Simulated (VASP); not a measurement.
# In2SbN3 (R-3m) in VASP: single point with PBE

Aim: the single point of In2SbN3 with PBE.

Program: VASP 6.6.1. These are calculated values, not measurements. Logs are shortened: lines on timing, memory, paths and dates and some standing lists are left out, and cuts for length are marked.

**1. The cell of the first run**

The structure is trigonal, space group R-3m (No. 166). The conventional cell has a = 3.410 Å, b = 3.410 Å, c = 26.893 Å, α = 90.00°, β = 90.00°, γ = 120.00°. In (site symmetry 3m) has 6 N at 2.25 to 2.39 Å within 3.0 Å. Within 2.7 Å of Sb (site symmetry -3m) lie 2 N at 2.04 Å. Within 3.2 Å of N (site symmetry -3m) lie 6 In at 2.39 Å and 6 N at 3.14 Å. N (site symmetry 3m) has 1 Sb at 2.04 Å and 3 In at 2.25 Å within 2.7 Å.

The cell was generated, and may not be a known phase.

**2. Single point, PBE**

File INCAR:

```
PREC = Accurate
ENCUT = 600
EDIFF = 1E-6
ISMEAR = 0
SIGMA = 0.15
LREAL = F
LASPH = T
NELM = 120
ALGO = Normal
ISIF = 2
LWAVE = F
LCHARG = F
GGA = PE
NBANDS = 32
GGA_COMPAT = F
```

File KPOINTS:

```
Automatic mesh
0
Gamma
  4 4 4
```

File POSCAR:

```
In2SbN3
1.0
    1.7047550795      0.9842408060      8.9641754195
   -1.7047550795      0.9842408060      8.9641754195
    0.0000000000     -1.9684816061      8.9641754202
In Sb N
2 1 3
Direct
    0.7172076143      0.7172076143      0.7172076143
    0.2827923857      0.2827923857      0.2827923857
    0.5000000000      0.5000000000      0.5000000000
    0.0000000000      0.0000000000      0.0000000000
    0.4242870046      0.4242870046      0.4242870046
    0.5757129954      0.5757129954      0.5757129954
```

Potentials or basis: VASP PAW PBE potentials, release 64 (In_d, Sb, N).

On the command line:

```bash
$ cat potpaw_PBE.64/In_d/POTCAR potpaw_PBE.64/Sb/POTCAR potpaw_PBE.64/N/POTCAR > POTCAR
$ mpirun -np 1 vasp_std > vasp.out
```

OUTCAR:

```text
PREC = Accurate
   ENCUT = 600
   EDIFF = 1E-6
   ISMEAR = 0
   LREAL = F
   LASPH = T
   NELM = 120
   ISIF = 2
   GGA = PE

 ion  position               nearest neighbor table
   1  0.717  0.717  0.717-   5 2.25   5 2.25   5 2.25   4 2.39   4 2.39   4 2.39   2 3.36   2 3.36
                             2 3.36   3 3.69   3 3.69   3 3.69
   2  0.283  0.283  0.283-   6 2.25   6 2.25   6 2.25   4 2.39   4 2.39   4 2.39   1 3.36   1 3.36
                             1 3.36   3 3.69   3 3.69   3 3.69
   3  0.500  0.500  0.500-   5 2.04   6 2.04   2 3.69   2 3.69   1 3.69   1 3.69   2 3.69   1 3.69

   4  0.000  0.000  0.000-   1 2.39   1 2.39   2 2.39   2 2.39   1 2.39   2 2.39
   5  0.424  0.424  0.424-   3 2.04   1 2.25   1 2.25   1 2.25
   6  0.576  0.576  0.576-   3 2.04   2 2.25   2 2.25   2 2.25

  LATTYP: Found a trigonal (rhomboedric) cell.
 ALAT       =     9.1777644771
 COS(alpha) =     0.9309950628

  Lattice vectors:

 A1 = (   1.7047550795,   0.9842408060,   8.9641754195)
 A2 = (  -1.7047550795,   0.9842408060,   8.9641754195)
 A3 = (   0.0000000000,  -1.9684816061,   8.9641754202)

Analysis of symmetry for initial positions (statically):
=====================================================================
 Subroutine PRICEL returns:
 Original cell was already a primitive cell.

 Routine SETGRP: Setting up the symmetry group for a
 trigonal (rhombohedral) supercell.

 Subroutine GETGRP returns: Found 12 space group operations
 (whereof 12 operations were pure point group operations)
 out of a pool of 12 trial point group operations.

The static configuration has the point symmetry D_3d.

Analysis of symmetry for dynamics (positions and initial velocities):
=====================================================================
 Subroutine PRICEL returns:
 Original cell was already a primitive cell.

 Routine SETGRP: Setting up the symmetry group for a
 trigonal (rhombohedral) supercell.

 Subroutine GETGRP returns: Found 12 space group operations
 (whereof 12 operations were pure point group operations)
 out of a pool of 12 trial point group operations.

The dynamic configuration has the point symmetry D_3d.

 Subroutine INISYM returns: Found 12 space group operations
 (whereof 12 operations are pure point group operations),
 and found     1 'primitive' translations

----------------------------------------------------------------------------------------

                                     Primitive cell

  volume of cell :      90.2454

  direct lattice vectors                    reciprocal lattice vectors
     1.704755079  0.984240806  8.964175420     0.293297264  0.169335254  0.037185052
    -1.704755079  0.984240806  8.964175420    -0.293297264  0.169335254  0.037185052
     0.000000000 -1.968481606  8.964175420     0.000000000 -0.338670508  0.037185053

  length of vectors
     9.177764477  9.177764477  9.177764477     0.340705799  0.340705799  0.340705799

  position of ions in fractional coordinates (direct lattice)
     0.717207614  0.717207614  0.717207614
     0.282792386  0.282792386  0.282792386
     0.500000000  0.500000000  0.500000000
     0.000000000  0.000000000  0.000000000
     0.424287005  0.424287005  0.424287005
     0.575712995  0.575712995  0.575712995

  ion indices of the primitive-cell ions
   primitive index   ion index
                 1           1
                 2           2
                 3           3
                 4           4
                 5           5
                 6           6

----------------------------------------------------------------------------------------

 KPOINTS: Automatic mesh

Automatic generation of k-mesh.
 Grid dimensions read from file:
 generate k-points for:    4    4    4

 Generating k-lattice:

  Cartesian coordinates                     Fractional coordinates (reciprocal lattice)
     0.073324316  0.042333814  0.009296263     0.250000000  0.000000000 -0.000000000
    -0.073324316  0.042333814  0.009296263     0.000000000  0.250000000 -0.000000000
     0.000000000 -0.084667627  0.009296263    -0.000000000 -0.000000000  0.250000000

  Length of vectors
     0.085176450  0.085176450  0.085176450

  Shift w.r.t. Gamma in fractional coordinates (k-lattice)
     0.000000000  0.000000000  0.000000000

 Subroutine IBZKPT returns following result:
 ===========================================

 Found     13 irreducible k-points:

 Following reciprocal coordinates:
            Coordinates               Weight
  0.000000  0.000000  0.000000      1.000000
  0.250000  0.000000 -0.000000      6.000000
  0.500000  0.000000 -0.000000      3.000000
  0.250000  0.250000 -0.000000      6.000000
  0.500000  0.250000 -0.000000     12.000000
 -0.250000  0.250000  0.000000      6.000000
  0.500000  0.500000 -0.000000      3.000000
  0.250000  0.250000  0.250000      2.000000
  0.500000  0.250000  0.250000      6.000000
 -0.250000  0.250000  0.250000      6.000000
  0.500000  0.500000  0.250000      6.000000
 -0.250000  0.500000  0.250000      6.000000
  0.500000  0.500000  0.500000      1.000000
   k-points           NKPTS =     13   k-points in BZ     NKDIM =     13   number of bands    NBANDS=     32
   number of dos      NEDOS =    301   number of ions     NIONS =      6
   total plane-waves  NPLWV = 512000
   dimension x,y,z NGX =    80 NGY =   80 NGZ =   80
   dimension x,y,z NGXF=   160 NGYF=  160 NGZF=  160
   ions per type =               2   1   3
   NGX,Y,Z   is equivalent  to a cutoff of  14.49, 14.49, 14.49 a.u.
   NGXF,Y,Z  is equivalent  to a cutoff of  28.98, 28.98, 28.98 a.u.
 SYSTEM =  unknown system
   PREC   = accura    normal or accurate (medium, high low for compatibility)
   ISTART =      0    job   : 0-new  1-cont  2-samecut
   ICHARG =      2    charge: 1-file 2-atom 10-const
   ISPIN  =      1    spin polarized calculation?
   LNONCOLLINEAR =      F non collinear calculations
   LSORBIT =      F    spin-orbit coupling
   LASPH  =      T    aspherical Exc in radial PAW
   ENCUT  =  600.0 eV  44.10 Ry    6.64 a.u.  18.33 18.33 18.33*2*pi/ulx,y,z
   NELM   =    120;   NELMIN=  2; NELMDL= -5     # of ELM steps
   EDIFF  = 0.1E-05   stopping-criterion for ELM
   LREAL  =      F    real-space projection
   EDIFFG = 0.1E-04   stopping-criterion for IOM
   NSW    =      0    number of steps for IOM
   IBRION =     -1    ionic relax: 0-MD 1-quasi-New 2-CG
   NFREE  =      0    steps in history (QN), initial steepest desc. (CG)
   ISIF   =      2    stress and relaxation
   ISYM   =      2    0-nonsym 1-usesym 2-fastsym
   POTIM  = 0.5000    time-step for ionic-motion
   TEBEG  =    0.0;   TEEND  =   0.0 temperature during run
   PSTRESS=    0.0 pullay stress
   NELECT =      46.0000    total number of electrons
   NUPDOWN=      -1.0000    fix difference up-down
   EMIN   =  10.00;   EMAX   =-10.00  energy-range for DOS
   EFERMI =   0.00;   METHOD = LEGACY
   ISMEAR =     0;   SIGMA  =   0.15  broadening in eV -4-tet -1-fermi 0-gaus
   EFERMI_NEDOS =   21; number of points for ismear=-14 and -15
   IALGO  =     38    algorithm
   IMIX   =      4    mixing-type and parameters
     AMIX     =   0.40;   BMIX     =  1.00
     AMIX_MAG =   1.60;   BMIX_MAG =  1.00
  volume/ion in A,a.u.               =      15.04       101.50
  Fermi-wavevector in a.u.,A,eV,Ry     =   1.307733  2.471257 23.268220  1.710166
  Thomas-Fermi vector in A             =   2.438448
   LORBIT       =      0    0 simple, 1 ext, 2 COOP (PROOUT), +10 PAW based schemes
   GGA     = PE    functional components
   LHFCALC =     F    Hartree Fock is set to
   AEXX    =    0.0000 exact exchange contribution
   IVDW    =     0    specifies the selected vdW correction
   LEPSILON=     F    determine dielectric tensor
   LRPA    =     F    only Hartree local field effects (RPA)
 non-spin polarized calculation
 Gauss-broadening in eV      SIGMA  =   0.15
  energy-cutoff  :      600.00
  volume of cell :       90.25
 maximum number of plane-waves:      3038
 NGX is ok and might be reduce to    80

 number of electron      46.0000000 magnetization

 Free energy of the ion-electron system (eV)
  ---------------------------------------------------
  ext. energy  EPLUGINS =         0.00000000
  ---------------------------------------------------
  free energy    TOTEN  =       -30.97606451 eV

  energy without entropy =      -30.96043870  energy(sigma->0) =      -30.96825160

 E-fermi :   7.5894     XC(G=0): -11.0575

 val. band max:        7.4662539894   @ k =   0.2500   0.0000  -0.0000
 cond. band min:       7.6341717800   @ k =   0.5000   0.5000   0.5000
 fundamental gap:      0.1679177906
 Fermi energy:         7.5893903054

 k-point     1 :       0.0000    0.0000    0.0000
  band No.  band energies     occupation
      1      -7.8237      2.00000
      2      -7.0822      2.00000
      3      -6.0996      2.00000
      4      -5.9760      2.00000
      5      -5.9760      2.00000
      6      -5.8923      2.00000
[... 24 lines left out ...]
     31      16.3722      0.00000
     32      16.6615      0.00000

 k-point     2 :       0.2500    0.0000   -0.0000
  band No.  band energies     occupation
      1      -7.4419      2.00000
      2      -7.2014      2.00000
      3      -6.6179      2.00000
      4      -5.9378      2.00000
      5      -5.8823      2.00000
      6      -5.8433      2.00000
[... 24 lines left out ...]
     31      16.1339      0.00000
     32      16.5068      0.00000

 k-point     3 :       0.5000    0.0000   -0.0000
  band No.  band energies     occupation
      1      -7.5249      2.00000
      2      -7.3523      2.00000
      3      -6.0673      2.00000
      4      -5.9164      2.00000
      5      -5.8994      2.00000
      6      -5.7877      2.00000
[... 24 lines left out ...]
     31      16.4216      0.00000
     32      16.8739      0.00000

 k-point     4 :       0.2500    0.2500   -0.0000
  band No.  band energies     occupation
      1      -7.4342      2.00000
      2      -7.1934      2.00000
      3      -6.6616      2.00000
      4      -5.9463      2.00000
      5      -5.8822      2.00000
      6      -5.8321      2.00000
[... 24 lines left out ...]
     31      15.9848      0.00000
     32      16.6773      0.00000

 k-point     5 :       0.5000    0.2500   -0.0000
  band No.  band energies     occupation
      1      -7.3709      2.00000
      2      -7.2413      2.00000
      3      -6.7802      2.00000
      4      -5.8985      2.00000
      5      -5.8493      2.00000
      6      -5.8033      2.00000
[... 24 lines left out ...]
     31      16.1467      0.00000
     32      16.4670      0.00000

 k-point     6 :      -0.2500    0.2500    0.0000
  band No.  band energies     occupation
      1      -7.3860      2.00000
      2      -7.2122      2.00000
      3      -6.7997      2.00000
      4      -5.8974      2.00000
      5      -5.8492      2.00000
      6      -5.8033      2.00000
[... 24 lines left out ...]
     31      15.9842      0.00000
     32      16.5954      0.00000

 k-point     7 :       0.5000    0.5000   -0.0000
  band No.  band energies     occupation
      1      -7.5991      2.00000
      2      -7.2228      2.00000
      3      -6.1297      2.00000
      4      -5.9348      2.00000
      5      -5.9172      2.00000
      6      -5.8969      2.00000
[... 24 lines left out ...]
     31      15.5066      0.00000
     32      16.5003      0.00000

 k-point     8 :       0.2500    0.2500    0.2500
  band No.  band energies     occupation
      1      -7.7514      2.00000
      2      -7.2505      2.00000
      3      -6.0216      2.00000
      4      -5.9758      2.00000
      5      -5.9758      2.00000
      6      -5.8928      2.00000
[... 24 lines left out ...]
     31      16.4963      0.00000
     32      16.4963      0.00000

 k-point     9 :       0.5000    0.2500    0.2500
  band No.  band energies     occupation
      1      -7.4530      2.00000
      2      -7.1621      2.00000
      3      -6.6397      2.00000
      4      -5.9459      2.00000
      5      -5.8827      2.00000
      6      -5.8301      2.00000
[... 24 lines left out ...]
     31      15.7993      0.00000
     32      16.4272      0.00000

 k-point    10 :      -0.2500    0.2500    0.2500
  band No.  band energies     occupation
      1      -7.5695      2.00000
      2      -7.2814      2.00000
      3      -6.0906      2.00000
      4      -5.9168      2.00000
      5      -5.9028      2.00000
      6      -5.8744      2.00000
[... 24 lines left out ...]
     31      16.0467      0.00000
     32      16.6517      0.00000

 k-point    11 :       0.5000    0.5000    0.2500
  band No.  band energies     occupation
      1      -7.4461      2.00000
      2      -7.1501      2.00000
      3      -6.6874      2.00000
      4      -5.9522      2.00000
      5      -5.8826      2.00000
      6      -5.8298      2.00000
[... 24 lines left out ...]
     31      15.7031      0.00000
     32      16.5575      0.00000

 k-point    12 :      -0.2500    0.5000    0.2500
  band No.  band energies     occupation
      1      -7.3465      2.00000
      2      -7.2784      2.00000
      3      -6.7621      2.00000
      4      -5.8995      2.00000
      5      -5.8494      2.00000
      6      -5.8033      2.00000
[... 24 lines left out ...]
     31      16.1686      0.00000
     32      16.4195      0.00000

 k-point    13 :       0.5000    0.5000    0.5000
  band No.  band energies     occupation
      1      -7.5855      2.00000
      2      -7.4929      2.00000
      3      -5.9850      2.00000
      4      -5.9755      2.00000
      5      -5.9755      2.00000
      6      -5.8932      2.00000
[... 24 lines left out ...]
     31      16.6956      0.00000
     32      16.6956      0.00000

------------------------ aborting loop because EDIFF is reached ----------------------------------------

  FORCE on cell =-STRESS in cart. coord.  units (eV):
  Direction    XX          YY          ZZ          XY          YZ          ZX
  --------------------------------------------------------------------------------------
  -------------------------------------------------------------------------------------
  Total        0.0599590      0.0599590      0.4940309      0.0000000      0.0000000      0.0000000
  in kB        1.0644860      1.0644860      8.7708101      0.0000000      0.0000000      0.0000000
  external PRESSURE =       3.6332607 kB  Pullay stress =       0.0000000 kB

 VOLUME and BASIS-vectors are now :
 -----------------------------------------------------------------------------
  energy-cutoff  :      600.00
  volume of cell :       90.25
      direct lattice vectors                 reciprocal lattice vectors
     1.704755079  0.984240806  8.964175420     0.293297264  0.169335254  0.037185052
    -1.704755079  0.984240806  8.964175420    -0.293297264  0.169335254  0.037185052
     0.000000000 -1.968481606  8.964175420     0.000000000 -0.338670508  0.037185053

 POSITION                                       TOTAL-FORCE (eV/Angst)
 -----------------------------------------------------------------------------------
      0.00000      0.00000     19.28752         0.000000      0.000000      0.005720
      0.00000      0.00000      7.60500         0.000000     -0.000000     -0.005720
      0.00000      0.00000     13.44626        -0.000000     -0.000000     -0.000000
      0.00000      0.00000      0.00000         0.000000     -0.000000     -0.000000
      0.00000      0.00000     11.41015         0.000000     -0.000000     -0.068592
      0.00000      0.00000     15.48238         0.000000      0.000000      0.068592
 -----------------------------------------------------------------------------------
    total drift:                                0.000000     -0.000000      0.000000

  FREE ENERGIE OF THE ION-ELECTRON SYSTEM (eV)
  ---------------------------------------------------
  free  energy   TOTEN  =       -30.9760645081 eV

  energy  without entropy=      -30.9604387017  energy(sigma->0) =      -30.96825160
```

Wall time 6.1 min (1 thread of Intel Xeon 8481C, shared host); peak memory 0.96 GiB.

What came out:

* Free energy: -30.9761 eV
* Pressure: 0.4 GPa
* Largest force: 0.069 eV/Å
* Band gap on the k mesh: zero (bands 23 and 24 overlap by 0.24 eV)

Forces in eV/Å, atoms in the order of the input:
```
In   0.000  0.000  0.006
In   0.000  0.000 -0.006
Sb   0.000  0.000  0.000
N    0.000  0.000  0.000
N    0.000  0.000 -0.069
N    0.000  0.000  0.069
```

Caveat: the k points lie up to 0.54 Å⁻¹ apart; semilocal functionals underestimate gaps, and a narrow one can read as zero; spin-orbit coupling is left out, which moves the levels of the heavy elements.

The gap in the log of VASP goes by the Fermi energy; the results here count the filled bands.